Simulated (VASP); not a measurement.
# Al16CuN16 (a cell with a defect) in VASP: notebook

The runs below take Al16CuN16 (a cell with a defect) through single point, with PBE.

Everything below comes from runs of VASP 6.6.1. Logs are shortened: lines on timing, memory, paths and dates and some standing lists are left out, and cuts for length are marked.

### 1 The cell of the first run

The cell holds a defect, 33 atoms: a = 6.260 Å, b = 6.260 Å, c = 10.035 Å, α = 90.00°, β = 90.00°, γ = 120.00°.

### 2 Single point, PBE

INCAR

```
SYSTEM = Al16CuN16
PREC = Accurate
ENCUT = 520
EDIFF = 1E-6
ISMEAR = 0
SIGMA = 0.01
LREAL = Auto
LASPH = .TRUE.
NELM = 120
ALGO = Normal
ISIF = 2
LWAVE = .FALSE.
LCHARG = .FALSE.
GGA = PE
NBANDS = 92
NELECT = 140.0
GGA_COMPAT = .FALSE.
```

KPOINTS

```
Automatic mesh
0
Gamma
  1 1 1
  0.25 0.25 0.25
```

POSCAR

```
Al16CuN16
1.0
    6.2595139092      0.0000000618      0.0000000000
   -3.1297570081      5.4208980298      0.0000000000
    0.0000000000      0.0000000000     10.0348065900
Al N Cu
16 16 1
Direct
    0.3216805331      0.1602787508      0.2437405575
    0.1703842543      0.3401994054      0.5009757355
    0.3365263731      0.1719966136      0.7528692338
    0.1667110289      0.3359074091      0.9985644491
    0.3354472311      0.6741211581      0.2381416564
    0.1846445508      0.8295489681      0.5173616229
    0.3311712103      0.6619039466      0.7531068490
    0.1697415638      0.8342642559      0.9824415189
    0.8368364666      0.1589436548      0.2440440371
    0.6668678275      0.3308310847      0.5106293054
    0.8350084232      0.1717485793      0.7531202318
    0.6676576261      0.3374309630      0.9961586210
    0.8440244828      0.6918671936      0.2124515971
    0.6474925093      0.8280821634      0.5148897191
    0.8327983478      0.6664027523      0.7283957272
    0.6620885704      0.8351591362      0.9827804376
    0.3434225187      0.1753468929      0.4479948277
    0.1731852793      0.3460440816      0.1827470535
    0.3329351389      0.1745104792      0.9379596141
    0.1673452129      0.3326516388      0.6882217490
    0.3330469619      0.6687196840      0.4358644073
    0.1865124900      0.8366785008      0.1647772570
    0.3269262926      0.6592511446      0.9331907385
    0.1844350728      0.8407501269      0.7024405457
    0.8283318689      0.1723478050      0.4445143497
    0.6698646423      0.3378454270      0.1871817144
    0.8368381837      0.1752229660      0.9379188884
    0.6615128149      0.3201870606      0.6998348349
    0.8332864433      0.6654113040      0.5168911370
    0.6496669671      0.8366901131      0.1644080511
    0.8313848164      0.6697489522      0.9303501431
    0.6592792399      0.8408133300      0.7003440893
   -0.0257508745     -0.0609767351      0.3851616345
```

Potentials or basis: VASP PAW PBE potentials, release 64 (Al, N, Cu).

Command:

```bash
$ cat potpaw_PBE.64/Al/POTCAR potpaw_PBE.64/N/POTCAR potpaw_PBE.64/Cu/POTCAR > POTCAR
$ mpirun -np 1 vasp_std > vasp.out
```

OUTCAR:

```text
SYSTEM = Al16CuN16
   PREC = Accurate
   ENCUT = 520
   EDIFF = 1E-6
   ISMEAR = 0
   LREAL = Auto
   LASPH = .TRUE.
   NELM = 120
   ISIF = 2
   GGA = PE
   NELECT = 140.0

 ion  position               nearest neighbor table
   1  0.322  0.160  0.244-  18 1.92  22 1.93  26 1.97  17 2.05  33 2.38  13 2.98   9 3.03   4 3.04
                             5 3.09  12 3.11   2 3.15   8 3.16   5 3.17   9 3.23  10 3.27   6 3.28
   2  0.170  0.340  0.501-  20 1.88  21 1.90  17 1.91  25 1.94  33 2.47   6 3.02  14 3.02   7 3.07
                             3 3.11  11 3.12  10 3.12  10 3.14   1 3.15   9 3.15   5 3.20  14 3.24
   3  0.337  0.172  0.753-  28 1.84  19 1.86  24 1.87  20 1.90   8 2.94   6 3.01  10 3.02  12 3.03
                             4 3.06   7 3.08  15 3.11   2 3.11  11 3.12  11 3.14  15 3.17   7 3.18
   4  0.167  0.336  0.999-  18 1.85  23 1.87  19 1.88  27 1.89   5 3.02   7 3.03   1 3.04   9 3.04
                            11 3.05   3 3.06   8 3.11  16 3.12  12 3.13  12 3.13  16 3.15   8 3.15
   5  0.335  0.674  0.238-  22 1.84  30 1.86  18 1.86  21 1.98   4 3.02   1 3.09   9 3.09  16 3.11
                             8 3.12  13 3.14  13 3.14   1 3.17   9 3.17   2 3.20  14 3.25   6 3.26
   6  0.185  0.830  0.517-  24 1.86  21 1.87  29 1.91  17 2.00  33 2.21  15 2.85  14 2.90   7 2.92
                             3 3.01   2 3.02  10 3.08  10 3.18   2 3.25   5 3.26   1 3.28  14 3.36
   7  0.331  0.662  0.753-  23 1.81  24 1.84  32 1.86  20 1.90   6 2.92  16 2.92   8 2.93  14 2.94
                             4 3.03   2 3.07   3 3.08  11 3.09  15 3.14  15 3.14  11 3.17   3 3.18
   8  0.170  0.834  0.982-  22 1.83  23 1.87  19 1.90  31 1.91  13 2.91   7 2.93   3 2.94  16 3.08
                             4 3.11   5 3.12  12 3.13  15 3.14  12 3.14   4 3.15   1 3.16  16 3.18
   9  0.837  0.159  0.244-  18 1.93  30 1.93  26 1.96  25 2.02  33 2.41  13 2.96   1 3.03   4 3.04
                             5 3.09  12 3.12   2 3.15  16 3.16   5 3.17   1 3.23  10 3.25  14 3.26
  10  0.667  0.331  0.511-  29 1.81  25 1.86  17 1.86  28 1.90  15 2.84  11 3.01   3 3.02   6 3.08
                            14 3.09   2 3.12   2 3.14  14 3.18   6 3.18   9 3.25   1 3.27
  11  0.835  0.172  0.753-  28 1.83  27 1.85  32 1.87  20 1.92  16 2.94  10 3.01  14 3.03  12 3.03
                             4 3.05   7 3.09  15 3.11   2 3.12   3 3.12   3 3.14  15 3.17   7 3.17
  12  0.668  0.337  0.996-  27 1.89  19 1.91  26 1.92  31 1.92  13 2.90   3 3.03  11 3.03   1 3.11
                             9 3.12   4 3.13   8 3.13  16 3.13   4 3.13  16 3.14   8 3.14  15 3.22
  13  0.844  0.692  0.212-  30 1.91  22 1.92  26 1.94  33 2.19  12 2.90  16 2.90   8 2.91   9 2.96
                             1 2.98   5 3.14   5 3.14   1 3.31   9 3.33
  14  0.647  0.828  0.515-  32 1.86  21 1.88  29 1.89  25 2.00  33 2.22  15 2.85   6 2.90   7 2.94
                             2 3.02  11 3.03  10 3.09  10 3.18   2 3.24   5 3.25   9 3.26   6 3.36
  15  0.833  0.666  0.728-  28 1.90  32 1.91  24 1.92  31 2.03  29 2.12  10 2.84   6 2.85  14 2.85
                             3 3.11  11 3.11   7 3.14   8 3.14   7 3.14  16 3.15  11 3.17   3 3.17
  16  0.662  0.835  0.983-  30 1.82  23 1.88  31 1.89  27 1.90  13 2.90   7 2.92  11 2.94   8 3.08
                             5 3.11   4 3.12  12 3.13  12 3.14  15 3.15   4 3.15   9 3.16   8 3.18
  17  0.343  0.175  0.448-  10 1.86   2 1.91   6 2.00   1 2.05  33 2.12
  18  0.173  0.346  0.183-   4 1.85   5 1.86   1 1.92   9 1.93
  19  0.333  0.175  0.938-   3 1.86   4 1.88   8 1.90  12 1.91
  20  0.167  0.333  0.688-   2 1.88   7 1.90   3 1.90  11 1.92
  21  0.333  0.669  0.436-   6 1.87  14 1.88   2 1.90   5 1.98
  22  0.187  0.837  0.165-   8 1.83   5 1.84  13 1.92   1 1.93
  23  0.327  0.659  0.933-   7 1.81   8 1.87   4 1.87  16 1.88
  24  0.184  0.841  0.702-   7 1.84   6 1.86   3 1.87  15 1.92
  25  0.828  0.172  0.445-  10 1.86   2 1.94  14 2.00   9 2.02  33 2.16
  26  0.670  0.338  0.187-  12 1.92  13 1.94   9 1.96   1 1.97
  27  0.837  0.175  0.938-  11 1.85   4 1.89  12 1.89  16 1.90
  28  0.662  0.320  0.700-  11 1.83   3 1.84  15 1.90  10 1.90
  29  0.833  0.665  0.517-  10 1.81  14 1.89   6 1.91  33 1.99  15 2.12
  30  0.650  0.837  0.164-  16 1.82   5 1.86  13 1.91   9 1.93
  31  0.831  0.670  0.930-  16 1.89   8 1.91  12 1.92  15 2.03
  32  0.659  0.841  0.700-   7 1.86  14 1.86  11 1.87  15 1.91
  33  0.974  0.939  0.385-  29 1.99  17 2.12  25 2.16  13 2.19   6 2.21  14 2.22   1 2.38   9 2.41
                             2 2.47

  LATTYP: Found a hexagonal cell.
 ALAT       =     6.2595139092
 C/A-ratio  =     1.6031287310

  Lattice vectors:

 A1 = (   6.2595139092,   0.0000000618,   0.0000000000)
 A2 = (  -3.1297570081,   5.4208980298,   0.0000000000)
 A3 = (   0.0000000000,   0.0000000000,  10.0348065900)

Analysis of symmetry for initial positions (statically):
=====================================================================
 Subroutine PRICEL returns:
 Original cell was already a primitive cell.

 Routine SETGRP: Setting up the symmetry group for a
 hexagonal supercell.

 Subroutine GETGRP returns: Found  1 space group operations
 (whereof  1 operations were pure point group operations)
 out of a pool of 24 trial point group operations.

The static configuration has the point symmetry C_1 .

Analysis of symmetry for dynamics (positions and initial velocities):
=====================================================================
 Subroutine PRICEL returns:
 Original cell was already a primitive cell.

 Routine SETGRP: Setting up the symmetry group for a
 hexagonal supercell.

[... 104 lines left out ...]

  Cartesian coordinates                     Fractional coordinates (reciprocal lattice)
     0.159756813  0.092235641  0.000000000     1.000000000 -0.000000000  0.000000000
    -0.000000002  0.184471279  0.000000000     0.000000000  1.000000000  0.000000000
     0.000000000  0.000000000  0.099653141     0.000000000  0.000000000  1.000000000

  Length of vectors
     0.184471279  0.184471279  0.099653141

  Shift w.r.t. Gamma in fractional coordinates (k-lattice)
     0.250000000  0.250000000  0.250000000

 Subroutine IBZKPT returns following result:
 ===========================================

 Found      6 irreducible k-points:

 Following reciprocal coordinates:
            Coordinates               Weight
  0.250000  0.250000  0.250000      2.000000
 -0.250000  0.500000  0.250000      2.000000
  0.500000  0.250000  0.250000      2.000000
 -0.250000 -0.250000  0.250000      2.000000
  0.250000  0.500000  0.250000      2.000000
  0.500000 -0.250000  0.250000      2.000000
   k-points           NKPTS =      6   k-points in BZ     NKDIM =      6   number of bands    NBANDS=     92
   number of dos      NEDOS =    301   number of ions     NIONS =     33
   total plane-waves  NPLWV = 184320
   dimension x,y,z NGX =    48 NGY =   48 NGZ =   80
   dimension x,y,z NGXF=    96 NGYF=   96 NGZF=  160
   ions per type =              16  16   1
   NGX,Y,Z   is equivalent  to a cutoff of  12.75, 12.75, 13.25 a.u.
   NGXF,Y,Z  is equivalent  to a cutoff of  25.50, 25.50, 26.51 a.u.
 SYSTEM =  Al16CuN16
   PREC   = accura    normal or accurate (medium, high low for compatibility)
   ISTART =      0    job   : 0-new  1-cont  2-samecut
   ICHARG =      2    charge: 1-file 2-atom 10-const
   ISPIN  =      1    spin polarized calculation?
   LNONCOLLINEAR =      F non collinear calculations
   LSORBIT =      F    spin-orbit coupling
   LASPH  =      T    aspherical Exc in radial PAW
   ENCUT  =  520.0 eV  38.22 Ry    6.18 a.u.  11.64 11.64 18.66*2*pi/ulx,y,z
   NELM   =    120;   NELMIN=  2; NELMDL= -5     # of ELM steps
   EDIFF  = 0.1E-05   stopping-criterion for ELM
   LREAL  =      T    real-space projection
   EDIFFG = 0.1E-04   stopping-criterion for IOM
   NSW    =      0    number of steps for IOM
   IBRION =     -1    ionic relax: 0-MD 1-quasi-New 2-CG
   NFREE  =      0    steps in history (QN), initial steepest desc. (CG)
   ISIF   =      2    stress and relaxation
   ISYM   =      2    0-nonsym 1-usesym 2-fastsym
   POTIM  = 0.5000    time-step for ionic-motion
   TEBEG  =    0.0;   TEEND  =   0.0 temperature during run
   PSTRESS=    0.0 pullay stress
   NELECT =     140.0000    total number of electrons
   NUPDOWN=      -1.0000    fix difference up-down
   EMIN   =  10.00;   EMAX   =-10.00  energy-range for DOS
   EFERMI =   0.00;   METHOD = LEGACY
   ISMEAR =     0;   SIGMA  =   0.01  broadening in eV -4-tet -1-fermi 0-gaus
   EFERMI_NEDOS =   21; number of points for ismear=-14 and -15
   IALGO  =     38    algorithm
   IMIX   =      4    mixing-type and parameters
     AMIX     =   0.40;   BMIX     =  1.00
     AMIX_MAG =   1.60;   BMIX_MAG =  1.00
  volume/ion in A,a.u.               =      10.32        69.63
  Fermi-wavevector in a.u.,A,eV,Ry     =   1.217336  2.300432 20.162576  1.481908
  Thomas-Fermi vector in A             =   2.352660
   LORBIT       =      0    0 simple, 1 ext, 2 COOP (PROOUT), +10 PAW based schemes
   GGA     = PE    functional components
   LHFCALC =     F    Hartree Fock is set to
   AEXX    =    0.0000 exact exchange contribution
   IVDW    =     0    specifies the selected vdW correction
   LEPSILON=     F    determine dielectric tensor
   LRPA    =     F    only Hartree local field effects (RPA)
 non-spin polarized calculation
 Gauss-broadening in eV      SIGMA  =   0.01
  energy-cutoff  :      520.00
  volume of cell :      340.50
 maximum number of plane-waves:      9148
 NGX is ok and might be reduce to    48

 number of electron     140.0000008 magnetization

 Free energy of the ion-electron system (eV)
  ---------------------------------------------------
  ext. energy  EPLUGINS =         0.00000000
  ---------------------------------------------------
  free energy    TOTEN  =      -227.30325995 eV

  energy without entropy =     -227.30325995  energy(sigma->0) =     -227.30325995

 E-fermi :   9.7395     XC(G=0): -11.0928

 val. band max:        9.6788168286   @ k =   0.5000  -0.2500   0.2500
 cond. band min:      11.5217660453   @ k =   0.2500   0.2500   0.2500
 fundamental gap:      1.8429492167
 Fermi energy:         9.7395353110

 k-point     1 :       0.2500    0.2500    0.2500
  band No.  band energies     occupation
      1      -8.5516      2.00000
      2      -7.9701      2.00000
      3      -7.9192      2.00000
      4      -7.8710      2.00000
      5      -7.4691      2.00000
      6      -7.3399      2.00000
[... 499 lines left out ...]
     81      13.2721      0.00000
     82      13.4125      0.00000
 [bands above 82 left out]

------------------------ aborting loop because EDIFF is reached ----------------------------------------

  FORCE on cell =-STRESS in cart. coord.  units (eV):
  Direction    XX          YY          ZZ          XY          YZ          ZX
  --------------------------------------------------------------------------------------
  -------------------------------------------------------------------------------------
  Total       27.5196503     21.0861693     49.6391738     -1.8696875     -0.9804914      0.0477022
  in kB      129.4889286     99.2173026    233.5684998     -8.7974896     -4.6135319      0.2244542
  external PRESSURE =     154.0915770 kB  Pullay stress =       0.0000000 kB

 VOLUME and BASIS-vectors are now :
 -----------------------------------------------------------------------------
  energy-cutoff  :      520.00
  volume of cell :      340.50
      direct lattice vectors                 reciprocal lattice vectors
     6.259513909  0.000000062  0.000000000     0.159756813  0.092235641  0.000000000
    -3.129757008  5.420898030  0.000000000    -0.000000002  0.184471279  0.000000000
     0.000000000  0.000000000 10.034806590     0.000000000  0.000000000  0.099653141

 POSITION                                       TOTAL-FORCE (eV/Angst)
 -----------------------------------------------------------------------------------
      1.51193      0.86885      2.44589         0.081500     -0.066130     -0.028008
      0.00178      1.84419      5.02719        -0.180584      0.132600      0.016066
      1.56818      0.93238      7.55490         0.101232     -0.056593      0.048563
     -0.00778      1.82092     10.02040        -0.069751      0.071369     -0.023751
     -0.01010      3.65434      2.38971         0.120675     -0.086838      0.030221
     -1.44050      4.49690      5.19162        -0.080370     -0.005556      0.014776
[... 25 lines left out ...]
      1.49523      4.55796      7.02782        -0.204335      0.138081      0.133652
      3.15941      5.09035      3.86502        -0.135557      0.049936     -0.100299
 -----------------------------------------------------------------------------------
    total drift:                               -0.000400      0.001444      0.017861

  FREE ENERGIE OF THE ION-ELECTRON SYSTEM (eV)
  ---------------------------------------------------
  free  energy   TOTEN  =      -227.3032599524 eV

  energy  without entropy=     -227.3032599524  energy(sigma->0) =     -227.30325995
```

It took 5.7 min on 1 thread of Intel Xeon (Emerald Rapids), shared host; peak memory 0.49 GiB.

What came out:

| Quantity | Value |
| --- | --- |
| Free energy | -227.3033 eV |
| Largest force | 0.291 eV/Å |

Forces in eV/Å, atoms in the order of the input:
```
Al   0.082 -0.066 -0.028
Al  -0.181  0.133  0.016
Al   0.101 -0.057  0.049
Al  -0.070  0.071 -0.024
Al   0.121 -0.087  0.030
Al  -0.080 -0.006  0.015
Al   0.173 -0.064  0.011
Al  -0.147  0.091  0.040
Al   0.096 -0.043 -0.007
Al  -0.103  0.135  0.028
Al   0.136 -0.140  0.000
Al  -0.139  0.071 -0.012
Al   0.120 -0.060  0.036
Al  -0.111  0.041 -0.067
Al   0.098 -0.058 -0.004
Al  -0.105  0.036 -0.046
N    0.182 -0.152 -0.169
N   -0.077  0.062  0.110
N    0.151 -0.081 -0.020
N   -0.153  0.125  0.032
N    0.180 -0.082  0.141
N   -0.127  0.086 -0.196
N    0.191 -0.060 -0.003
N   -0.207  0.127 -0.087
N    0.120 -0.003  0.137
N   -0.144  0.095  0.052
N    0.149 -0.137  0.011
N   -0.178  0.110 -0.071
N    0.157 -0.182  0.047
N   -0.111  0.042 -0.002
N    0.217 -0.132 -0.053
N   -0.204  0.138  0.134
Cu  -0.136  0.050 -0.100
```

Caveat: the k points lie up to 0.58 Å⁻¹ apart; the cell carries a net charge on a neutralising background, which shifts energy and pressure; the cell is charged against a uniform background, so pressure and absolute levels hang on convention.

### 3 Single point, PBE

INCAR

```
  PREC = Accurate
  ENCUT = 520
  EDIFF = 1E-6
  ISMEAR = 0
  SIGMA = 0.01
  LREAL = Auto
  LASPH = True
  NELM = 120
  ALGO = Normal
  ISIF = 2
  LWAVE = False
  LCHARG = False
  GGA = PE
  NBANDS = 92
  NELECT = 140.0
  GGA_COMPAT = False
```

KPOINTS is that of step 2.

POSCAR, as its differences from that of step 2:

```diff
@@ -2,5 +2,5 @@
 1.0
-    6.2595139092      0.0000000618      0.0000000000
-   -3.1297570081      5.4208980298      0.0000000000
-    0.0000000000      0.0000000000     10.0348065900
+    6.2595139128      0.0000000578      0.0000000000
+   -3.1297570064      5.4208980350      0.0000000000
+    0.0000000000      0.0000000000     10.0348065929
 Al N Cu
```

Potentials or basis: VASP PAW PBE potentials, release 64 (Al, N, Cu).

Command:

```bash
$ cat potpaw_PBE.64/Al/POTCAR potpaw_PBE.64/N/POTCAR potpaw_PBE.64/Cu/POTCAR > POTCAR
$ mpirun -np 1 vasp_std > vasp.out
```

Run time: 9.9 min. Hardware: 1 thread of Intel Xeon (Emerald Rapids), shared host; peak memory 0.49 GiB.

It converged, with:

```yaml
Free_energy: -227.3033 eV
Largest_force: 0.291 eV/Å
```

Forces on the atoms (eV/Å):
```
Al   0.082 -0.066 -0.028
Al  -0.181  0.133  0.016
Al   0.101 -0.057  0.049
Al  -0.070  0.071 -0.024
Al   0.121 -0.087  0.030
Al  -0.080 -0.006  0.015
Al   0.173 -0.064  0.011
Al  -0.147  0.091  0.040
Al   0.096 -0.043 -0.007
Al  -0.103  0.135  0.028
Al   0.136 -0.140  0.000
Al  -0.139  0.071 -0.012
Al   0.120 -0.060  0.036
Al  -0.111  0.041 -0.067
Al   0.098 -0.058 -0.004
Al  -0.105  0.036 -0.046
N    0.182 -0.152 -0.169
N   -0.077  0.062  0.110
N    0.151 -0.081 -0.020
N   -0.153  0.125  0.032
N    0.180 -0.082  0.141
N   -0.127  0.086 -0.196
N    0.191 -0.060 -0.003
N   -0.207  0.127 -0.087
N    0.120 -0.003  0.137
N   -0.144  0.095  0.052
N    0.149 -0.137  0.011
N   -0.178  0.110 -0.071
N    0.157 -0.182  0.047
N   -0.111  0.042 -0.002
N    0.217 -0.132 -0.053
N   -0.204  0.138  0.134
Cu  -0.136  0.050 -0.100
```

Levels at points of the mesh, in eV from the Fermi level:
```tsv
k point	band 67	band 68	band 69	band 70	band 71	band 72	band 73	band 74
(0.25, 0.25, 0.25)	-3.47	-3.26	-3.00	-0.18	1.78	2.03	2.19	2.33
```

Caveat: the k points lie up to 0.58 Å⁻¹ apart; the cell carries a net charge on a neutralising background, which shifts energy and pressure; the cell is charged against a uniform background, so pressure and absolute levels hang on convention.
